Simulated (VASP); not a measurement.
Crystal: O.

```
CELL_PARAMETERS angstrom
0.00000 1.58639 1.58639
1.58639 0.00000 1.58639
1.58639 1.58639 0.00000
ATOMIC_POSITIONS crystal
O 0.00000 0.00000 0.00000
```

Base run:

- Program: VASP 6.6.1
- Functional: r2SCAN
- Potentials or basis: VASP PAW PBE potentials, release 64 (O)
- Cutoff: 580 eV
- k mesh: 16 × 16 × 16
- Occupations: fermi-dirac, width 0.03 eV
- Spin: no spin polarisation

Its results: band gap on the k mesh zero (bands 3 and 4 overlap by 3.46 eV); pressure -5.8 GPa.

Q: The run is repeated on the same cell with these changes: functional from r2SCAN to PBEsol; cutoff from 580 eV to 520 eV. What comes out?

A: Band gap on the k mesh zero (bands 3 and 4 overlap by 3.41 eV); pressure -10.1 GPa.

Caveats: the cell stands under tension; the PAW data sets were made with another functional, which shifts forces and pressure a little.

Cost: of two timed runs behind this, the shorter needed 4.2 s of wall time and the longer 24 s, on one MPI rank of Intel Xeon 6975P-C (Granite Rapids). Launch command: `mpirun -np 1 vasp_std > vasp.out`. The hosts were shared with other jobs.
